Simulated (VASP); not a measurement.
Write the native input for VASP 6.6.1 that does the following.

```yaml
Task: single point
Functional: PBE
Potentials_or_basis: VASP PAW PBE potentials, release 64 (Co_sv)
Cutoff: 690 eV
k_mesh: 15 × 15 × 15
Occupations: fermi-dirac, width 0.1 eV
Spin: no spin polarisation
Dipole_correction: no
Further_INCAR_settings: ALGO = Normal; EDIFF = 1e-06; NBANDS = 14
```

The structure of Co lies in POSCAR:

```
Co
1.0
    2.2539908939      0.0000000000      0.0000000000
    0.0000000000      2.2539908939      0.0000000000
    0.0000000000      0.0000000000      2.2539908939
Co
1
Direct
    0.0000000000      0.0000000000      0.0000000000
```

This isn't the form of Co at room conditions, which is hcp.

The input as run:

INCAR

```
  PREC = Accurate
  ENCUT = 690
  EDIFF = 1E-6
  ISMEAR = -1
  SIGMA = 0.1
  LREAL = False
  LASPH = True
  NELM = 120
  ALGO = Normal
  ISIF = 2
  LWAVE = False
  LCHARG = True
  GGA = PE
  LELF = True
  LVHAR = True
  NBANDS = 14
  GGA_COMPAT = False
```

KPOINTS

```
regular mesh
0
Gamma
  15 15 15
```

Potentials or basis: VASP PAW PBE potentials, release 64 (Co_sv).

Command:

```sh
$ cat potpaw_PBE.64/Co_sv/POTCAR > POTCAR
$ mpirun -np 1 vasp_std > vasp.out
```

It gave:

```yaml
Pressure: 7.1 GPa
Band_gap_on_the_k_mesh: zero (an odd number of electrons rules out a gap without spin polarisation)
```

Caveat: the cell stands under pressure; the run has no spin polarisation.

Run time: 16 s on 1 thread of AMD EPYC 7R13 Processor (Zen 3) (shared host), peak memory 0.11 GiB.
